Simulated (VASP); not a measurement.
**InSe2: single point with PBE**

InSe2:

```
In Se
1.0
     3.92708   -0.05184    0.04150
    -0.05184    3.86016    0.01386
     0.10256    0.03425    9.69354
In Se
2 4
Direct
  0.02074 0.50400 0.70641
  0.50419 0.02990 0.28292
  0.99386 0.52093 0.37688
  0.48230 0.05481 0.62935
  0.97849 0.96352 0.00431
  0.49894 0.46468 0.98522
```

This cell differs from its parent crystal: atoms moved at random and the cell strained at random.

```json
{
  "Program": "VASP 6.6.1",
  "Task": "single point",
  "Functional": "PBE",
  "Potentials or basis": "VASP PAW PBE potentials, release 64 (In_d, Se)",
  "Cutoff": "520 eV",
  "k mesh": "8 × 8 × 4",
  "Occupations": "gaussian, width 0.1 eV",
  "Spin": "no spin polarisation"
}
```

The pressure is 0.0 GPa, the largest force is 0.709 eV/Å and the band gap on the k mesh is zero (bands 25 and 26 overlap by 1.74 eV).

Forces in eV/Å, atoms in the order of the input:
```
In  -0.341  0.476 -0.056
In  -0.029 -0.006  0.278
Se   0.048  0.114 -0.499
Se   0.390 -0.588  0.063
Se   0.329  0.030  0.002
Se  -0.398 -0.025  0.212
```

Stress tensor (GPa, compression positive):
```
-0.96  0.53 -0.26
 0.53  0.56  0.37
-0.26  0.37  0.25
```

Levels at points of the mesh, in eV from the Fermi level:
| k point | band 21 | band 22 | band 23 | band 24 | band 25 | band 26 | band 27 | band 28 | band 29 | band 30 |
| --- | --- | --- | --- | --- | --- | --- | --- | --- | --- | --- |
| (0.00, 0.00, 0.00) | -1.92 | -1.67 | -1.43 | -1.15 | 0.19 | 1.05 | 2.36 | 3.06 | 3.51 | 4.25 |
| (0.50, 0.00, 0.00) | -1.99 | -1.42 | -1.05 | -0.91 | -0.80 | -0.63 | 1.41 | 1.78 | 3.47 | 3.51 |
| (0.00, 0.50, 0.00) | -1.98 | -1.88 | -1.27 | -1.15 | -0.98 | -0.72 | 1.65 | 1.85 | 3.22 | 3.26 |
| (0.50, 0.50, 0.00) | -3.28 | -3.10 | -1.54 | -1.38 | -0.97 | -0.74 | 2.55 | 2.75 | 3.75 | 3.87 |
| (0.00, 0.00, 0.50) | -2.01 | -1.37 | -1.18 | -0.93 | 0.15 | 1.14 | 2.03 | 2.35 | 3.06 | 3.80 |
| (0.50, 0.00, 0.50) | -1.45 | -1.36 | -0.85 | -0.80 | -0.64 | -0.61 | 0.92 | 1.20 | 3.75 | 3.83 |
| (0.00, 0.50, 0.50) | -1.52 | -1.36 | -1.08 | -0.98 | -0.89 | -0.72 | 1.11 | 1.41 | 3.38 | 3.64 |
| (0.50, 0.50, 0.50) | -3.09 | -2.87 | -1.96 | -1.77 | -1.22 | -0.97 | 3.24 | 3.45 | 4.31 | 4.62 |

It took 4.9 min on 1 thread of Intel(R) Xeon(R) 6975P-C (Granite Rapids), with other jobs on the host, peak memory 0.62 GiB.

Caveat: the cell differs from its parent crystal (atoms moved at random and the cell strained at random); spin-orbit coupling is left out, which moves the levels of the heavy elements.
